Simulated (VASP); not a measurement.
# MgB31N32 (a cell with a defect) in VASP: single point with PBEsol

Aim: the single point of MgB31N32 (a cell with a defect) with PBEsol.

Program: VASP 6.6.1. These are calculated values, not measurements. Logs are shortened: lines on timing, memory, paths and dates and some standing lists are left out, and cuts for length are marked.

## Step 1: The cell of the first run

The cell holds a defect, 64 atoms: a = 7.212 Å, b = 7.212 Å, c = 7.212 Å, α = 90.00°, β = 90.00°, γ = 90.00°.

## Step 2: Single point, PBEsol

The input, INCAR:

```
SYSTEM = MgB31N32
PREC = Accurate ; ENCUT = 520
EDIFF = 1E-6 ; ISMEAR = -1
SIGMA = 0.05 ; LREAL = Auto
LASPH = .True. ; NELM = 120
ALGO = Normal ; ISIF = 2
LWAVE = .False. ; LCHARG = .False.
GGA = PS ; NELECT = 256.0
ISYM = 0 ; NBANDS = 166
GGA_COMPAT = .False.
```

The input, KPOINTS:

```
Automatic mesh
0
Gamma
  1 1 1
  0.25 0.25 0.25
```

The input, POSCAR:

```
MgB31N32
1.0
    7.2115910000      0.0000000000      0.0000000000
    0.0000000000      7.2115910000      0.0000000000
    0.0000000000      0.0000000000      7.2115910000
B Mg N
31 1 32
Direct
    0.9996270000      0.0000610000      0.9997740000
    0.9996080000      0.0000260000      0.4998710000
    0.9996080000      0.5001570000      0.9997450000
    0.9996720000      0.5000730000      0.4997800000
    0.4997300000      0.0000250000      0.9997430000
    0.4996280000      0.0001050000      0.4997790000
    0.4996280000      0.5000730000      0.9998170000
    0.2494070000      0.2498430000      0.0007180000
    0.2465350000      0.2469710000      0.5044380000
    0.2493830000      0.7503010000      0.9988780000
    0.2464690000      0.7532790000      0.4952500000
    0.7498700000      0.2498120000      0.9988680000
    0.7528670000      0.2468840000      0.4952150000
    0.7498800000      0.7503150000      0.0006210000
    0.7526580000      0.7530980000      0.5044500000
    0.2494130000      0.0010060000      0.2495580000
    0.2493790000      0.9991660000      0.7500140000
    0.2465500000      0.5047140000      0.2466990000
    0.2464500000      0.4955260000      0.7530080000
    0.7498680000      0.9991600000      0.2495230000
    0.7498800000      0.0009140000      0.7500260000
    0.7528700000      0.4955140000      0.2465890000
    0.7526510000      0.5047480000      0.7528040000
    0.0005770000      0.2498390000      0.2495490000
    0.9987260000      0.2498140000      0.7500110000
    0.9987310000      0.7502970000      0.2495270000
    0.0004740000      0.7503180000      0.7500300000
    0.5042990000      0.2469560000      0.2466630000
    0.4950790000      0.2468980000      0.7529990000
    0.4951000000      0.7532790000      0.2466200000
    0.5042980000      0.7530990000      0.7528060000
    0.4995230000      0.4997470000      0.4995690000
    0.1250050000      0.1254330000      0.1251440000
    0.1213520000      0.1217850000      0.6253010000
    0.1213610000      0.6255880000      0.1215030000
    0.1248940000      0.6251030000      0.6248170000
    0.6251540000      0.1217710000      0.1214830000
    0.6246550000      0.1253390000      0.6247990000
    0.6246650000      0.6250900000      0.1250420000
    0.6449690000      0.6454330000      0.6451230000
    0.3752590000      0.3756860000      0.1250180000
    0.3547620000      0.3552220000      0.6452760000
    0.3746660000      0.8789060000      0.1215350000
    0.3751650000      0.8755470000      0.6248210000
    0.8784910000      0.3750920000      0.1215160000
    0.8750990000      0.3756060000      0.6248110000
    0.8748510000      0.8752840000      0.1250760000
    0.8783100000      0.8787470000      0.6253460000
    0.3752590000      0.1253180000      0.3753980000
    0.3746640000      0.1218190000      0.8786220000
    0.3548170000      0.6455320000      0.3549660000
    0.3751640000      0.6251130000      0.8752490000
    0.8784890000      0.1218030000      0.3748090000
    0.8748530000      0.1253630000      0.8749980000
    0.8750980000      0.6250990000      0.3753170000
    0.8783120000      0.6256300000      0.8784580000
    0.1248830000      0.3756810000      0.3754030000
    0.1213840000      0.3751000000      0.8786240000
    0.1213920000      0.8789050000      0.3748140000
    0.1249280000      0.8752930000      0.8750020000
    0.6451680000      0.3551710000      0.3548640000
    0.6246630000      0.3756080000      0.8752410000
    0.6246700000      0.8755370000      0.3753150000
    0.6251940000      0.8787470000      0.8784550000
```

Potentials or basis: VASP PAW PBE potentials, release 64 (B, Mg, N).

Launch:

```console
$ cat potpaw_PBE.64/B/POTCAR potpaw_PBE.64/Mg/POTCAR potpaw_PBE.64/N/POTCAR > POTCAR
$ mpirun -np 1 vasp_std > vasp.out
```

OUTCAR:

```text
SYSTEM = MgB31N32
   PREC = Accurate
   ENCUT = 520
   EDIFF = 1E-6
   ISMEAR = -1
   LREAL = Auto
   LASPH = .True.
   NELM = 120
   ISIF = 2
   GGA = PS
   NELECT = 256.0
   ISYM = 0

 ion  position               nearest neighbor table
   1  1.000  0.000  1.000-  60 1.56  54 1.56  47 1.56  33 1.57
   2  1.000  0.000  0.500-  53 1.53  59 1.53  48 1.53  34 1.54
   3  1.000  0.500  1.000-  45 1.53  58 1.53  56 1.53  35 1.54
   4  1.000  0.500  0.500-  57 1.56  55 1.56  46 1.56  36 1.56
   5  0.500  0.000  1.000-  43 1.53  50 1.53  64 1.53  37 1.54
   6  0.500  0.000  0.500-  49 1.56  44 1.56  63 1.56  38 1.56
   7  0.500  0.500  1.000-  41 1.56  52 1.56  62 1.56  39 1.56
   8  0.249  0.250  0.001-  33 1.55  58 1.56  50 1.56  41 1.57
   9  0.247  0.247  0.504-  42 1.50  34 1.55  57 1.58  49 1.58  32 2.58
  10  0.249  0.750  0.999-  60 1.55  52 1.56  35 1.56  43 1.57
  11  0.246  0.753  0.495-  51 1.50  59 1.55  36 1.58  44 1.58  32 2.58
  12  0.750  0.250  0.999-  54 1.55  62 1.56  37 1.56  45 1.57
  13  0.753  0.247  0.495-  61 1.50  53 1.55  38 1.58  46 1.58  32 2.58
  14  0.750  0.750  0.001-  47 1.56  39 1.56  56 1.56  64 1.56
  15  0.753  0.753  0.504-  40 1.50  48 1.55  63 1.58  55 1.58  32 2.58
  16  0.249  0.001  0.250-  33 1.55  43 1.56  59 1.56  49 1.57
  17  0.249  0.999  0.750-  60 1.55  44 1.56  34 1.56  50 1.57
  18  0.247  0.505  0.247-  51 1.50  35 1.55  57 1.58  41 1.58  32 2.58
  19  0.246  0.496  0.753-  42 1.50  58 1.55  36 1.58  52 1.58  32 2.58
  20  0.750  0.999  0.250-  47 1.55  63 1.56  37 1.56  53 1.57
  21  0.750  0.001  0.750-  54 1.56  38 1.56  48 1.56  64 1.56
  22  0.753  0.496  0.247-  61 1.50  45 1.55  39 1.58  55 1.58  32 2.58
  23  0.753  0.505  0.753-  40 1.50  56 1.55  62 1.58  46 1.58  32 2.58
  24  0.001  0.250  0.250-  33 1.55  45 1.56  53 1.56  57 1.57
  25  0.999  0.250  0.750-  54 1.55  46 1.56  34 1.56  58 1.57
  26  0.999  0.750  0.250-  47 1.55  55 1.56  35 1.56  59 1.57
  27  0.000  0.750  0.750-  60 1.56  36 1.56  48 1.56  56 1.56
  28  0.504  0.247  0.247-  61 1.50  37 1.55  49 1.58  41 1.58  32 2.58
  29  0.495  0.247  0.753-  42 1.50  50 1.55  38 1.58  62 1.58  32 2.58
  30  0.495  0.753  0.247-  51 1.50  43 1.55  39 1.58  63 1.58  32 2.58
  31  0.504  0.753  0.753-  40 1.50  64 1.55  52 1.58  44 1.58  32 2.58
  32  0.500  0.500  0.500-  61 1.81  42 1.81  51 1.81  40 1.82  28 2.58   9 2.58  18 2.58  13 2.58
                            29 2.58  22 2.58  23 2.58  30 2.58  15 2.58  19 2.58  11 2.58  31 2.58
  33  0.125  0.125  0.125-   8 1.55  24 1.55  16 1.55   1 1.57
  34  0.121  0.122  0.625-   2 1.54   9 1.55  17 1.56  25 1.56
  35  0.121  0.626  0.122-   3 1.54  18 1.55  10 1.56  26 1.56
  36  0.125  0.625  0.625-  27 1.56   4 1.56  11 1.58  19 1.58
  37  0.625  0.122  0.121-   5 1.54  28 1.55  20 1.56  12 1.56
  38  0.625  0.125  0.625-  21 1.56   6 1.56  29 1.58  13 1.58
[... 24 lines left out ...]
  63  0.625  0.876  0.375-   6 1.56  20 1.56  15 1.58  30 1.58
  64  0.625  0.879  0.878-   5 1.53  31 1.55  21 1.56  14 1.56

IMPORTANT INFORMATION: All symmetrisations will be switched off!
NOSYMM: (Re-)initialisation of all symmetry stuff for point group C_1.

----------------------------------------------------------------------------------------

                                     Primitive cell

  volume of cell :     375.0535

  direct lattice vectors                    reciprocal lattice vectors
     7.211591000  0.000000000  0.000000000     0.138665656  0.000000000  0.000000000
     0.000000000  7.211591000  0.000000000     0.000000000  0.138665656  0.000000000
     0.000000000  0.000000000  7.211591000     0.000000000  0.000000000  0.138665656

  length of vectors
     7.211591000  7.211591000  7.211591000     0.138665656  0.138665656  0.138665656

  position of ions in fractional coordinates (direct lattice)
     0.999627000  0.000061000  0.999774000
     0.999608000  0.000026000  0.499871000
     0.999608000  0.500157000  0.999745000
     0.999672000  0.500073000  0.499780000
     0.499730000  0.000025000  0.999743000
     0.499628000  0.000105000  0.499779000
[... 56 lines left out ...]
     0.624670000  0.875537000  0.375315000
     0.625194000  0.878747000  0.878455000

  ion indices of the primitive-cell ions
   primitive index   ion index
                 1           1
                 2           2
                 3           3
                 4           4
                 5           5
                 6           6
[... 56 lines left out ...]
                63          63
                64          64

----------------------------------------------------------------------------------------

 KPOINTS: Automatic mesh

Automatic generation of k-mesh.
 Grid dimensions read from file:
 generate k-points for:    1    1    1

 Generating k-lattice:

  Cartesian coordinates                     Fractional coordinates (reciprocal lattice)
     0.138665656  0.000000000  0.000000000     1.000000000  0.000000000  0.000000000
     0.000000000  0.138665656  0.000000000     0.000000000  1.000000000  0.000000000
     0.000000000  0.000000000  0.138665656     0.000000000  0.000000000  1.000000000

  Length of vectors
     0.138665656  0.138665656  0.138665656

  Shift w.r.t. Gamma in fractional coordinates (k-lattice)
     0.250000000  0.250000000  0.250000000

 Subroutine IBZKPT returns following result:
 ===========================================

 Found      4 irreducible k-points:

 Following reciprocal coordinates:
            Coordinates               Weight
  0.250000  0.250000  0.250000      2.000000
 -0.250000  0.250000  0.250000      2.000000
 -0.250000 -0.250000  0.250000      2.000000
  0.250000 -0.250000  0.250000      2.000000
   k-points           NKPTS =      4   k-points in BZ     NKDIM =      4   number of bands    NBANDS=    166
   number of dos      NEDOS =    301   number of ions     NIONS =     64
   total plane-waves  NPLWV = 157464
   dimension x,y,z NGX =    54 NGY =   54 NGZ =   54
   dimension x,y,z NGXF=   108 NGYF=  108 NGZF=  108
   ions per type =              31   1  32
   NGX,Y,Z   is equivalent  to a cutoff of  12.45, 12.45, 12.45 a.u.
   NGXF,Y,Z  is equivalent  to a cutoff of  24.90, 24.90, 24.90 a.u.
 SYSTEM =  MgB31N32
   PREC   = accura    normal or accurate (medium, high low for compatibility)
   ISTART =      0    job   : 0-new  1-cont  2-samecut
   ICHARG =      2    charge: 1-file 2-atom 10-const
   ISPIN  =      1    spin polarized calculation?
   LNONCOLLINEAR =      F non collinear calculations
   LSORBIT =      F    spin-orbit coupling
   LASPH  =      T    aspherical Exc in radial PAW
   ENCUT  =  520.0 eV  38.22 Ry    6.18 a.u.  13.41 13.41 13.41*2*pi/ulx,y,z
   NELM   =    120;   NELMIN=  2; NELMDL= -5     # of ELM steps
   EDIFF  = 0.1E-05   stopping-criterion for ELM
   LREAL  =      T    real-space projection
   EDIFFG = 0.1E-04   stopping-criterion for IOM
   NSW    =      0    number of steps for IOM
   IBRION =     -1    ionic relax: 0-MD 1-quasi-New 2-CG
   NFREE  =      0    steps in history (QN), initial steepest desc. (CG)
   ISIF   =      2    stress and relaxation
   ISYM   =      0    0-nonsym 1-usesym 2-fastsym
   POTIM  = 0.5000    time-step for ionic-motion
   TEBEG  =    0.0;   TEEND  =   0.0 temperature during run
   PSTRESS=    0.0 pullay stress
   NELECT =     256.0000    total number of electrons
   NUPDOWN=      -1.0000    fix difference up-down
   EMIN   =  10.00;   EMAX   =-10.00  energy-range for DOS
   EFERMI =   0.00;   METHOD = LEGACY
   ISMEAR =    -1;   SIGMA  =   0.05  broadening in eV -4-tet -1-fermi 0-gaus
   EFERMI_NEDOS =   21; number of points for ismear=-14 and -15
   IALGO  =     38    algorithm
   IMIX   =      4    mixing-type and parameters
     AMIX     =   0.40;   BMIX     =  1.00
     AMIX_MAG =   1.60;   BMIX_MAG =  1.00
  volume/ion in A,a.u.               =       5.86        39.55
  Fermi-wavevector in a.u.,A,eV,Ry     =   1.441420  2.723888 28.268692  2.077690
  Thomas-Fermi vector in A             =   2.560054
   LORBIT       =      0    0 simple, 1 ext, 2 COOP (PROOUT), +10 PAW based schemes
   GGA     = PS    functional components
   LHFCALC =     F    Hartree Fock is set to
   AEXX    =    0.0000 exact exchange contribution
   IVDW    =     0    specifies the selected vdW correction
   LEPSILON=     F    determine dielectric tensor
   LRPA    =     F    only Hartree local field effects (RPA)
 non-spin polarized calculation
  energy-cutoff  :      520.00
  volume of cell :      375.05
 maximum number of plane-waves:     10107
 NGX is ok and might be reduce to    54

 number of electron     256.0000047 magnetization

 Free energy of the ion-electron system (eV)
  ---------------------------------------------------
  ext. energy  EPLUGINS =         0.00000000
  ---------------------------------------------------
  free energy    TOTEN  =      -567.11093243 eV

  energy without entropy =     -567.11093243  energy(sigma->0) =     -567.11093243

 E-fermi :   9.0021     XC(G=0): -13.0831

 val. band max:        7.7255841401   @ k =  -0.2500   0.2500   0.2500
 cond. band min:      12.9006861670   @ k =   0.2500   0.2500   0.2500
 fundamental gap:      5.1751020269
 Fermi energy:         9.0021478738

 k-point     1 :       0.2500    0.2500    0.2500
  band No.  band energies     occupation
      1     -12.5205      2.00000
      2     -11.5632      2.00000
      3     -11.5629      2.00000
      4     -11.3897      2.00000
      5     -10.5988      2.00000
      6     -10.5986      2.00000
[... 561 lines left out ...]
    139      15.6742      0.00000
    140      15.6794      0.00000
 [bands above 140 left out]

------------------------ aborting loop because EDIFF is reached ----------------------------------------

  FORCE on cell =-STRESS in cart. coord.  units (eV):
  Direction    XX          YY          ZZ          XY          YZ          ZX
  --------------------------------------------------------------------------------------
  -------------------------------------------------------------------------------------
  Total       38.2010096     38.1988949     38.1985885     -0.3133733     -0.2964607     -0.3359916
  in kB      163.1894800    163.1804464    163.1791378     -1.3386880     -1.2664393     -1.4353101
  external PRESSURE =     163.1830214 kB  Pullay stress =       0.0000000 kB

 VOLUME and BASIS-vectors are now :
 -----------------------------------------------------------------------------
  energy-cutoff  :      520.00
  volume of cell :      375.05
      direct lattice vectors                 reciprocal lattice vectors
     7.211591000  0.000000000  0.000000000     0.138665656  0.000000000  0.000000000
     0.000000000  7.211591000  0.000000000     0.000000000  0.138665656  0.000000000
     0.000000000  0.000000000  7.211591000     0.000000000  0.000000000  0.138665656

 POSITION                                       TOTAL-FORCE (eV/Angst)
 -----------------------------------------------------------------------------------
      7.20890      0.00044      7.20996         0.051393      0.052541      0.051690
      7.20876      0.00019      3.60487         0.050821      0.052608      0.032745
      7.20876      3.60693      7.20975         0.051874      0.033376      0.052031
      7.20923      3.60632      3.60421         0.055702      0.055289      0.055389
      3.60385      0.00018      7.20974         0.029824      0.053091      0.051345
      3.60311      0.00076      3.60420         0.055105      0.057000      0.054883
[... 56 lines left out ...]
      4.50486      6.31401      2.70662        -0.048739     -0.067426     -0.036178
      4.50864      6.33716      6.33506        -0.049735     -0.030587     -0.030024
 -----------------------------------------------------------------------------------
    total drift:                               -0.003920     -0.002313     -0.002891

  FREE ENERGIE OF THE ION-ELECTRON SYSTEM (eV)
  ---------------------------------------------------
  free  energy   TOTEN  =      -567.1109324347 eV

  energy  without entropy=     -567.1109324347  energy(sigma->0) =     -567.11093243
```

Run time: 7.8 min. Hardware: 1 thread of Intel Xeon (Emerald Rapids), shared host; peak memory 0.49 GiB.

What came out:

| Property | Result |
| --- | --- |
| Free energy | -567.1109 eV |
| Largest force | 0.167 eV/Å |

Forces on the atoms (eV/Å):
```
B    0.051  0.053  0.052
B    0.051  0.053  0.033
B    0.052  0.033  0.052
B    0.056  0.055  0.055
B    0.030  0.053  0.051
B    0.055  0.057  0.055
B    0.055  0.056  0.055
B    0.052  0.052  0.049
B    0.055  0.056  0.041
B    0.051  0.058  0.055
B    0.059  0.040  0.051
B    0.057  0.051  0.053
B    0.042  0.055  0.054
B    0.045  0.045  0.056
B    0.071  0.072 -0.009
B    0.053  0.048  0.052
B    0.050  0.054  0.058
B    0.057  0.044  0.055
B    0.059  0.053  0.039
B    0.058  0.053  0.050
B    0.044  0.057  0.044
B    0.041  0.053  0.056
B    0.073 -0.010  0.073
B    0.050  0.051  0.052
B    0.054  0.051  0.058
B    0.055  0.058  0.051
B    0.056  0.045  0.045
B    0.040  0.055  0.055
B    0.053  0.056  0.042
B    0.051  0.040  0.056
B   -0.010  0.072  0.071
Mg   0.064  0.084  0.073
N   -0.053 -0.053 -0.052
N   -0.046 -0.046 -0.039
N   -0.046 -0.040 -0.045
N   -0.068 -0.045 -0.045
N   -0.037 -0.045 -0.045
N   -0.042 -0.069 -0.043
N   -0.043 -0.043 -0.068
N   -0.041 -0.045 -0.042
N   -0.064 -0.064 -0.047
N   -0.116 -0.119  0.022
N   -0.049 -0.053 -0.050
N   -0.036 -0.069 -0.050
N   -0.053 -0.049 -0.050
N   -0.068 -0.036 -0.050
N   -0.048 -0.049 -0.048
N   -0.030 -0.030 -0.052
N   -0.064 -0.049 -0.063
N   -0.049 -0.051 -0.052
N   -0.118  0.020 -0.117
N   -0.035 -0.051 -0.068
N   -0.053 -0.050 -0.050
N   -0.049 -0.047 -0.050
N   -0.067 -0.050 -0.037
N   -0.030 -0.051 -0.030
N   -0.049 -0.062 -0.064
N   -0.051 -0.050 -0.053
N   -0.050 -0.053 -0.050
N   -0.047 -0.050 -0.049
N    0.022 -0.117 -0.115
N   -0.049 -0.036 -0.067
N   -0.049 -0.067 -0.036
N   -0.050 -0.031 -0.030
```

Caveat: the cell carries a net charge on a neutralising background, which shifts energy and pressure; the cell is charged against a uniform background, so pressure and absolute levels hang on convention; the PAW data sets were made with another functional, which shifts forces and pressure a little.
